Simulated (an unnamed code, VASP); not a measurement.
**Te2Mo: VASP beside the unnamed code**

File INCAR:

```
SYSTEM = Te2Mo
PREC = Accurate
ENCUT = 520
EDIFF = 1E-6
ISMEAR = -1
SIGMA = 0.05
LREAL = .False.
LASPH = .True.
NELM = 100
ALGO = Normal
ISIF = 2
LWAVE = .False.
LCHARG = .False.
GGA = PS
NBANDS = 35
```

Contents of KPOINTS:

```
regular mesh
0
Gamma
  9 9 2
  0 0 0
```

The input POSCAR:

```
Te2Mo
1.0
    3.5644974145      0.0000000000      0.0000000000
   -1.7822487073      3.0869453127      0.0000000000
    0.0000000000      0.0000000000     14.1574842452
Te Mo
4 2
Direct
    0.6666666667      0.3333333333      0.3790000000
    0.3333333333      0.6666666667      0.8790000000
    0.6666666667      0.3333333333      0.1210000000
    0.3333333333      0.6666666667      0.6210000000
    0.6666666667      0.3333333333      0.7500000000
    0.3333333333      0.6666666667      0.2500000000
```

File input.yaml:

```yaml
crystal:
  lattice:
    - [3.5644974145, 0.0, 0.0]
    - [-1.7822487073, 3.0869453127, 0.0]
    - [0.0, 0.0, 14.1574842452]
  atoms:
    - { symbol: Te, position: [0.6666666667, 0.3333333333, 0.379] }
    - { symbol: Te, position: [0.3333333333, 0.6666666667, 0.879] }
    - { symbol: Te, position: [0.6666666667, 0.3333333333, 0.121] }
    - { symbol: Te, position: [0.3333333333, 0.6666666667, 0.621] }
    - { symbol: Mo, position: [0.6666666667, 0.3333333333, 0.75] }
    - { symbol: Mo, position: [0.3333333333, 0.6666666667, 0.25] }
kpoints:
  mp_grid: { grid: [9, 9, 2] }
scf:
  occupations: { method: fermi_dirac, width: 0.05 }
hamiltonian:
  xc: pbesol
  pseudopotentials: { kind: all_electron, lapw: { basis_error: 0.001 } }
output:
  forces: true
  stress: true
  eigenvalues: true
```

Change from the starting cell: volume scaled by 1.04.

Alike in both runs: task single point; functional PBEsol; k mesh 9 × 9 × 2; occupations fermi-dirac, width 0.05 eV; no spin polarisation.

```csv
,VASP,unnamed code
version,VASP 6.6.1,unnamed code
potentials or method,"VASP PAW PBE potentials, release 64 (Te, Mo_sv), cutoff 520 eV","all-electron LAPW, scalar-relativistic"
```

VASP gave:

| Property | Result |
| --- | --- |
| gap on the k mesh at the Fermi level (eV) | 0.77 |
| least direct gap on the mesh (eV) | 0.98 |
| pressure (GPa) | -4.6 |
| traceless stress, the component that is largest in VASP (GPa) | -0.14 |
| rms of the force components (eV/Å) | 0.268 |

Estimate the unnamed code's values.

gap on the k mesh at the Fermi level (eV): 0.78; least direct gap on the mesh (eV): 0.98; pressure (GPa): -4.7; traceless stress, the component that is largest in VASP (GPa): -0.19; rms of the force components (eV/Å): 0.281.

VASP's potentials were made for PBE, not for PBEsol. Atom by atom the forces differ by 0.012 eV/Å (rms over components). The unnamed code ran all-electron here, and VASP with PAW potentials.

Neither program's run includes spin-orbit coupling.

Cost of the runs:

- unnamed code: 24 s of wall time on 4 threads of an Arm Neoverse V1, started by `dft run input.yaml --threads 4 --pin off --max-ram 12288MiB --backend cpu --events-out ev --progress --plain --runs-dir out`.

Each time is that of a single run on a host shared with other jobs, which can slow it. A run may also have computed things that aren't shown. The unnamed code was a development build.
